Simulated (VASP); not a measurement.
# LiF (Fm-3m) in VASP: notebook

The runs below take LiF through single point, with LDA.

All numbers are computed with VASP 6.6.1; they aren't measurements. Logs are shortened: lines on timing, memory, paths and dates and some standing lists are left out, and cuts for length are marked.

### Step 1. The cell of the first run

The structure is cubic, space group Fm-3m (No. 225). The conventional cell has a = 3.743 Å, b = 3.743 Å, c = 3.743 Å, α = 90.00°, β = 90.00°, γ = 90.00°. Li (site symmetry m-3m) has 6 F at 1.87 Å within 2.5 Å. Within 2.5 Å of F (site symmetry m-3m) lie 6 Li at 1.87 Å.

### Step 2. Single point, LDA

Contents of INCAR:

```
SYSTEM = LiF
PREC     = Accurate       ! precision mode
ENCUT    = 750            ! plane-wave cutoff, eV
EDIFF    = 1E-6           ! SCF threshold, eV
ISMEAR   = 0              ! smearing method
SIGMA    = 0.01           ! smearing width, eV
LREAL    = .False.        ! projectors in reciprocal space
LASPH    = .True.         ! aspherical terms in the spheres
NELM     = 120            ! most SCF steps
ALGO     = Normal         ! electronic algorithm
ISIF     = 2              ! what is computed and relaxed
LWAVE    = .False.        ! write WAVECAR
LCHARG   = .True.         ! write CHGCAR
GGA      = CA             ! functional
LELF     = .True.         ! ELF
LVHAR    = .True.       
NBANDS   = 12             ! bands
GGA_COMPAT= .False.
```

Contents of KPOINTS:

```
Automatic mesh
0
Gamma
  10 10 10
  0 0 0
```

Contents of POSCAR:

```
LiF
1.0
    1.8713116370      1.8713116370      0.0000000000
   -1.8713116370      1.8713116370      0.0000000000
    0.0000000000      1.8713116370      1.8713116370
Li F
1 1
Direct
    0.0000000000      0.0000000000      0.0000000000
    0.5000000000      0.5000000000      0.0000000000
```

Potentials or basis: VASP PAW LDA potentials, release 64 (Li_sv, F).

Started as:

```console
cat potpaw_LDA.64/Li_sv/POTCAR potpaw_LDA.64/F/POTCAR > POTCAR
mpirun -np 1 vasp_std > vasp.out
```

OUTCAR:

```text
SYSTEM = LiF
   PREC = Accurate
   ENCUT = 750
   EDIFF = 1E-6
   ISMEAR = 0
   LREAL = .False.
   LASPH = .True.
   NELM = 120
   ISIF = 2
   GGA = CA

 ion  position               nearest neighbor table
   1  0.000  0.000  0.000-   2 1.87   2 1.87   2 1.87   2 1.87   2 1.87   2 1.87
   2  0.500  0.500  0.000-   1 1.87   1 1.87   1 1.87   1 1.87   1 1.87   1 1.87

  LATTYP: Found a face centered cubic cell.
 ALAT       =     3.7426232740

  Lattice vectors:

 A1 = (   0.0000000000,   1.8713116370,   1.8713116370)
 A2 = (   1.8713116370,   0.0000000000,   1.8713116370)
 A3 = (   1.8713116370,   1.8713116370,   0.0000000000)

Analysis of symmetry for initial positions (statically):
=====================================================================
 Subroutine PRICEL returns:
 Original cell was already a primitive cell.

 Routine SETGRP: Setting up the symmetry group for a
 face centered cubic supercell.

 Subroutine GETGRP returns: Found 48 space group operations
 (whereof 48 operations were pure point group operations)
 out of a pool of 48 trial point group operations.

The static configuration has the point symmetry O_h .

Analysis of symmetry for dynamics (positions and initial velocities):
=====================================================================
 Subroutine PRICEL returns:
 Original cell was already a primitive cell.

 Routine SETGRP: Setting up the symmetry group for a
 face centered cubic supercell.

 Subroutine GETGRP returns: Found 48 space group operations
 (whereof 48 operations were pure point group operations)
 out of a pool of 48 trial point group operations.

The dynamic configuration has the point symmetry O_h .

 Subroutine INISYM returns: Found 48 space group operations
 (whereof 48 operations are pure point group operations),
 and found     1 'primitive' translations

----------------------------------------------------------------------------------------

                                     Primitive cell

  volume of cell :      13.1059

  direct lattice vectors                    reciprocal lattice vectors
     1.871311637  1.871311637  0.000000000     0.267192268  0.267192268 -0.267192268
    -1.871311637  1.871311637  0.000000000    -0.267192268  0.267192268 -0.267192268
     0.000000000  1.871311637  1.871311637     0.000000000  0.000000000  0.534384536

  length of vectors
     2.646434296  2.646434296  2.646434296     0.462790583  0.462790583  0.534384536

  position of ions in fractional coordinates (direct lattice)
     0.000000000  0.000000000  0.000000000
     0.500000000  0.500000000  0.000000000

  ion indices of the primitive-cell ions
   primitive index   ion index
                 1           1
                 2           2

----------------------------------------------------------------------------------------

 KPOINTS: Automatic mesh

Automatic generation of k-mesh.
 Grid dimensions read from file:
 generate k-points for:   10   10   10

 Generating k-lattice:

  Cartesian coordinates                     Fractional coordinates (reciprocal lattice)
     0.026719227  0.026719227 -0.026719227     0.100000000  0.000000000  0.000000000
    -0.026719227  0.026719227 -0.026719227     0.000000000  0.100000000  0.000000000
     0.000000000  0.000000000  0.053438454     0.000000000  0.000000000  0.100000000

  Length of vectors
     0.046279058  0.046279058  0.053438454

  Shift w.r.t. Gamma in fractional coordinates (k-lattice)
     0.000000000  0.000000000  0.000000000

 Subroutine IBZKPT returns following result:
 ===========================================

 Found     47 irreducible k-points:

 Following reciprocal coordinates:
            Coordinates               Weight
  0.000000  0.000000  0.000000      1.000000
  0.100000  0.000000  0.000000      8.000000
  0.200000  0.000000  0.000000      8.000000
  0.300000  0.000000  0.000000      8.000000
  0.400000  0.000000  0.000000      8.000000
  0.500000  0.000000  0.000000      4.000000
[... 16 lines left out ...]
  0.300000  0.300000  0.000000     12.000000
  0.400000  0.300000  0.000000     24.000000
 [... further k-points ...]
   k-points           NKPTS =     47   k-points in BZ     NKDIM =     47   number of bands    NBANDS=     12
   number of dos      NEDOS =    301   number of ions     NIONS =      2
   total plane-waves  NPLWV =  13824
   dimension x,y,z NGX =    24 NGY =   24 NGZ =   24
   dimension x,y,z NGXF=    48 NGYF=   48 NGZF=   48
   ions per type =               1   1
   NGX,Y,Z   is equivalent  to a cutoff of  15.08, 15.08, 15.08 a.u.
   NGXF,Y,Z  is equivalent  to a cutoff of  30.15, 30.15, 30.15 a.u.
 SYSTEM =  LiF
   PREC   = accura    normal or accurate (medium, high low for compatibility)
   ISTART =      0    job   : 0-new  1-cont  2-samecut
   ICHARG =      2    charge: 1-file 2-atom 10-const
   ISPIN  =      1    spin polarized calculation?
   LNONCOLLINEAR =      F non collinear calculations
   LSORBIT =      F    spin-orbit coupling
   LASPH  =      T    aspherical Exc in radial PAW
   ENCUT  =  750.0 eV  55.12 Ry    7.42 a.u.   5.91  5.91  5.91*2*pi/ulx,y,z
   NELM   =    120;   NELMIN=  2; NELMDL= -5     # of ELM steps
   EDIFF  = 0.1E-05   stopping-criterion for ELM
   LREAL  =      F    real-space projection
   EDIFFG = 0.1E-04   stopping-criterion for IOM
   NSW    =      0    number of steps for IOM
   IBRION =     -1    ionic relax: 0-MD 1-quasi-New 2-CG
   NFREE  =      0    steps in history (QN), initial steepest desc. (CG)
   ISIF   =      2    stress and relaxation
   ISYM   =      2    0-nonsym 1-usesym 2-fastsym
   POTIM  = 0.5000    time-step for ionic-motion
   TEBEG  =    0.0;   TEEND  =   0.0 temperature during run
   PSTRESS=    0.0 pullay stress
   NELECT =      10.0000    total number of electrons
   NUPDOWN=      -1.0000    fix difference up-down
   EMIN   =  10.00;   EMAX   =-10.00  energy-range for DOS
   EFERMI =   0.00;   METHOD = LEGACY
   ISMEAR =     0;   SIGMA  =   0.01  broadening in eV -4-tet -1-fermi 0-gaus
   EFERMI_NEDOS =   21; number of points for ismear=-14 and -15
   IALGO  =     38    algorithm
   IMIX   =      4    mixing-type and parameters
     AMIX     =   0.40;   BMIX     =  1.00
     AMIX_MAG =   1.60;   BMIX_MAG =  1.00
  volume/ion in A,a.u.               =       6.55        44.22
  Fermi-wavevector in a.u.,A,eV,Ry     =   1.495956  2.826946 30.448250  2.237883
  Thomas-Fermi vector in A             =   2.608034
   LORBIT       =      0    0 simple, 1 ext, 2 COOP (PROOUT), +10 PAW based schemes
   GGA     = CA    functional components
   LHFCALC =     F    Hartree Fock is set to
   AEXX    =    0.0000 exact exchange contribution
   IVDW    =     0    specifies the selected vdW correction
   LEPSILON=     F    determine dielectric tensor
   LRPA    =     F    only Hartree local field effects (RPA)
 non-spin polarized calculation
 Gauss-broadening in eV      SIGMA  =   0.01
  energy-cutoff  :      750.00
  volume of cell :       13.11
 maximum number of plane-waves:       622
   NGX = 11   NGY = 11   NGZ = 11

 number of electron      10.0000000 magnetization

 number of electron       9.9999997 magnetization

 Free energy of the ion-electron system (eV)
  ---------------------------------------------------
  ext. energy  EPLUGINS =         0.00000000
  ---------------------------------------------------
  free energy    TOTEN  =       -10.42971281 eV

  energy without entropy =      -10.42971281  energy(sigma->0) =      -10.42971281

 E-fermi :   0.3390     XC(G=0): -11.8115

 val. band max:        0.2660215029   @ k =   0.0000   0.0000   0.0000
 cond. band min:      11.3760231892   @ k =   0.0000   0.0000   0.0000
 fundamental gap:     11.1100016863
 Fermi energy:         0.3389643372

 k-point     1 :       0.0000    0.0000    0.0000
  band No.  band energies     occupation
      1     -39.1899      2.00000
      2     -19.9799      2.00000
      3       0.2660      2.00000
      4       0.2660      2.00000
      5       0.2660      2.00000
      6      11.3760      0.00000
      7      26.3900      0.00000
      8      26.3900      0.00000
      9      26.3900      0.00000
     10      26.6819      0.00000
     11      26.6819      0.00000
     12      26.6819      0.00000

 k-point     2 :       0.1000    0.0000    0.0000
  band No.  band energies     occupation
      1     -39.1734      2.00000
      2     -19.9288      2.00000
      3      -0.0992      2.00000
      4       0.2335      2.00000
      5       0.2335      2.00000
      6      11.6354      0.00000
      7      23.2137      0.00000
      8      24.9748      0.00000
      9      24.9748      0.00000
     10      27.7539      0.00000
     11      27.7539      0.00000
     12      28.0976      0.00000

 k-point     3 :       0.2000    0.0000    0.0000
  band No.  band energies     occupation
      1     -39.1301      2.00000
      2     -19.7895      2.00000
      3      -0.9888      2.00000
      4       0.1506      2.00000
      5       0.1506      2.00000
      6      12.1180      0.00000
      7      20.6192      0.00000
      8      23.2030      0.00000
      9      23.2030      0.00000
     10      29.2672      0.00000
     11      29.2672      0.00000
     12      29.3293      0.00000
[... 286 lines left out ...]
 k-point    23 :       0.3000    0.3000    0.0000
  band No.  band energies     occupation
      1     -38.9939      2.00000
      2     -19.1444      2.00000
      3      -2.3553      2.00000
      4      -2.2521      2.00000
      5      -0.3474      2.00000
      6      14.5041      0.00000
      7      16.9531      0.00000
      8      21.1825      0.00000
      9      22.0147      0.00000
     10      30.1385      0.00000
     11      34.0485      0.00000
     12      34.3895      0.00000

 k-point    24 :       0.4000    0.3000    0.0000
  band No.  band energies     occupation
      1     -38.9822      2.00000
      2     -19.0374      2.00000
      3      -3.0034      2.00000
      4      -1.9263      2.00000
      5      -0.6205      2.00000
      6      15.0985      0.00000
      7      17.0272      0.00000
      8      21.4977      0.00000
      9      21.5394      0.00000
     10      27.4885      0.00000
     11      36.6497      0.00000
     12      36.8469      0.00000

 [... further k-points ...]

------------------------ aborting loop because EDIFF is reached ----------------------------------------

  FORCE on cell =-STRESS in cart. coord.  units (eV):
  Direction    XX          YY          ZZ          XY          YZ          ZX
  --------------------------------------------------------------------------------------
  -------------------------------------------------------------------------------------
  Total        1.1745077      1.1745077      1.1745077     -0.0000000      0.0000000     -0.0000000
  in kB      143.5813708    143.5813708    143.5813708     -0.0000000      0.0000000     -0.0000000
  external PRESSURE =     143.5813708 kB  Pullay stress =       0.0000000 kB

 VOLUME and BASIS-vectors are now :
 -----------------------------------------------------------------------------
  energy-cutoff  :      750.00
  volume of cell :       13.11
      direct lattice vectors                 reciprocal lattice vectors
     1.871311637  1.871311637  0.000000000     0.267192268  0.267192268 -0.267192268
    -1.871311637  1.871311637  0.000000000    -0.267192268  0.267192268 -0.267192268
     0.000000000  1.871311637  1.871311637     0.000000000  0.000000000  0.534384536

 POSITION                                       TOTAL-FORCE (eV/Angst)
 -----------------------------------------------------------------------------------
      0.00000      0.00000      0.00000        -0.000000     -0.000000      0.000000
      0.00000      1.87131      0.00000         0.000000      0.000000      0.000000
 -----------------------------------------------------------------------------------
    total drift:                                0.000000     -0.000000     -0.000000

  FREE ENERGIE OF THE ION-ELECTRON SYSTEM (eV)
  ---------------------------------------------------
  free  energy   TOTEN  =       -10.4297128105 eV

  energy  without entropy=      -10.4297128105  energy(sigma->0) =      -10.42971281
```

Run time: 6.3 s. Hardware: 1 thread of Intel Xeon 8481C, shared host; peak memory 0.13 GiB.

Results:

- Free energy: -10.4297 eV
- Pressure: 14.4 GPa
- Band gap on the k mesh: 11.11 eV

Levels at points of the mesh, in eV from the valence-band top:
```
           k point  band 2  band 3  band 4  band 5  band 6  band 7  band 8  band 9
(0.00, 0.00, 0.00)  -20.25    0.00    0.00    0.00   11.11   26.12   26.12   26.12
(0.50, 0.00, 0.00)  -19.65   -3.31   -0.32   -0.32   11.59   19.16   20.14   20.14
(0.50, 0.50, 0.00)  -19.13   -4.23   -1.42   -1.42   16.64   17.02   20.00   22.47
```

Caveat: the cell stands under pressure. A k mesh can miss the band edges.

### Step 3. Single point, LDA

This run uses another cell than the first one, of 7.30 Å³/atom.

Contents of INCAR:

```
ALGO     = Normal         # electronic algorithm
EDIFF    = 1E-6           # SCF threshold, eV
ENCUT    = 750            # plane-wave cutoff, eV
GGA      = CA             # functional
GGA_COMPAT= F            
ISIF     = 2              # what is computed and relaxed
ISMEAR   = 0              # smearing method
LASPH    = T              # aspherical terms in the spheres
LCHARG   = F              # write CHGCAR
LREAL    = F              # projectors in reciprocal space
LWAVE    = F              # write WAVECAR
NBANDS   = 12             # bands
NELM     = 120            # most SCF steps
PREC     = Accurate       # precision mode
SIGMA    = 0.01           # smearing width, eV
```

Contents of KPOINTS:

```
k-points
0
Gamma
  10 10 10
```

Contents of POSCAR:

```
LiF
1.0
    1.9402809783      1.9402809783      0.0000000000
   -1.9402809783      1.9402809783      0.0000000000
    0.0000000000      1.9402809783      1.9402809783
Li F
1 1
Direct
    0.0000000000      0.0000000000      0.0000000000
    0.5000000000      0.5000000000      0.0000000000
```

Potentials or basis: VASP PAW LDA potentials, release 64 (Li_sv, F).

Started as:

```console
cat potpaw_LDA.64/Li_sv/POTCAR potpaw_LDA.64/F/POTCAR > POTCAR
mpirun -np 1 vasp_std > vasp.out
```

OUTCAR:

```text
EDIFF = 1E-6
   ENCUT = 750
   GGA = CA
   ISIF = 2
   ISMEAR = 0
   LASPH = T
   LREAL = F
   NELM = 120
   PREC = Accurate

 ion  position               nearest neighbor table
   1  0.000  0.000  0.000-   2 1.94   2 1.94   2 1.94   2 1.94   2 1.94   2 1.94
   2  0.500  0.500  0.000-   1 1.94   1 1.94   1 1.94   1 1.94   1 1.94   1 1.94

  LATTYP: Found a face centered cubic cell.
 ALAT       =     3.8805619566

  Lattice vectors:

[... 549 lines left out ...]

------------------------ aborting loop because EDIFF is reached ----------------------------------------

  FORCE on cell =-STRESS in cart. coord.  units (eV):
  Direction    XX          YY          ZZ          XY          YZ          ZX
  --------------------------------------------------------------------------------------
  -------------------------------------------------------------------------------------
  Total        0.1318741      0.1318741      0.1318741     -0.0000000     -0.0000000      0.0000000
  in kB       14.4625944     14.4625944     14.4625944     -0.0000000     -0.0000000      0.0000000
  external PRESSURE =      14.4625944 kB  Pullay stress =       0.0000000 kB

 VOLUME and BASIS-vectors are now :
 -----------------------------------------------------------------------------
  energy-cutoff  :      750.00
  volume of cell :       14.61
      direct lattice vectors                 reciprocal lattice vectors
     1.940280978  1.940280978  0.000000000     0.257694636  0.257694636 -0.257694636
    -1.940280978  1.940280978  0.000000000    -0.257694636  0.257694636 -0.257694636
     0.000000000  1.940280978  1.940280978     0.000000000  0.000000000  0.515389272

 POSITION                                       TOTAL-FORCE (eV/Angst)
 -----------------------------------------------------------------------------------
      0.00000      0.00000      0.00000         0.000000     -0.000000      0.000000
      0.00000      1.94028      0.00000        -0.000000      0.000000      0.000000
 -----------------------------------------------------------------------------------
    total drift:                               -0.000000      0.000000     -0.000000

  FREE ENERGIE OF THE ION-ELECTRON SYSTEM (eV)
  ---------------------------------------------------
  free  energy   TOTEN  =       -10.5047531298 eV

  energy  without entropy=      -10.5047531298  energy(sigma->0) =      -10.50475313
```

OSZICAR:

```text
N       E                     dE             d eps       ncg     rms          rms(c)
DAV:   1     0.461370640965E+02    0.46137E+02   -0.68750E+03  1136   0.112E+03
DAV:   2    -0.944753197526E+01   -0.55585E+02   -0.54138E+02  1348   0.227E+02
DAV:   3    -0.109798150966E+02   -0.15323E+01   -0.15276E+01  1484   0.338E+01
DAV:   4    -0.109945876460E+02   -0.14773E-01   -0.14771E-01  1276   0.352E+00
DAV:   5    -0.109947094252E+02   -0.12178E-03   -0.12178E-03  1428   0.268E-01    0.423E+00
DAV:   6    -0.105205448318E+02    0.47416E+00   -0.21093E+00  1268   0.918E+00    0.130E+00
DAV:   7    -0.105098909955E+02    0.10654E-01   -0.16496E-02  1460   0.113E+00    0.786E-01
DAV:   8    -0.105047663294E+02    0.51247E-02   -0.85508E-03  1532   0.100E+00    0.968E-02
DAV:   9    -0.105047409643E+02    0.25365E-04   -0.74068E-04  1272   0.259E-01    0.375E-02
DAV:  10    -0.105047536470E+02   -0.12683E-04   -0.27542E-05  1324   0.418E-02    0.778E-03
DAV:  11    -0.105047531298E+02    0.51717E-06   -0.16225E-06  1160   0.144E-02
   1 F= -.10504753E+02 E0= -.10504753E+02  d E =-.167848E-74
```

Run time: 16 s. Hardware: 1 thread of Intel Xeon 8481C, shared host; peak memory 0.14 GiB.

Results:

```yaml
Free_energy: -10.5048 eV
Pressure: 1.4 GPa
Band_gap_on_the_k_mesh: 9.90 eV
```

Levels at points of the mesh, in eV from the valence-band top:
| k point | band 2 | band 3 | band 4 | band 5 | band 6 | band 7 | band 8 | band 9 |
| --- | --- | --- | --- | --- | --- | --- | --- | --- |
| (0.00, 0.00, 0.00) | -19.89 | 0.00 | 0.00 | 0.00 | 9.90 | 24.93 | 24.93 | 24.93 |
| (0.50, 0.00, 0.00) | -19.36 | -2.94 | -0.27 | -0.27 | 10.97 | 17.73 | 19.29 | 19.29 |
| (0.50, 0.50, 0.00) | -18.97 | -3.64 | -1.21 | -1.21 | 15.50 | 16.55 | 18.52 | 21.10 |

A k mesh can miss the band edges.
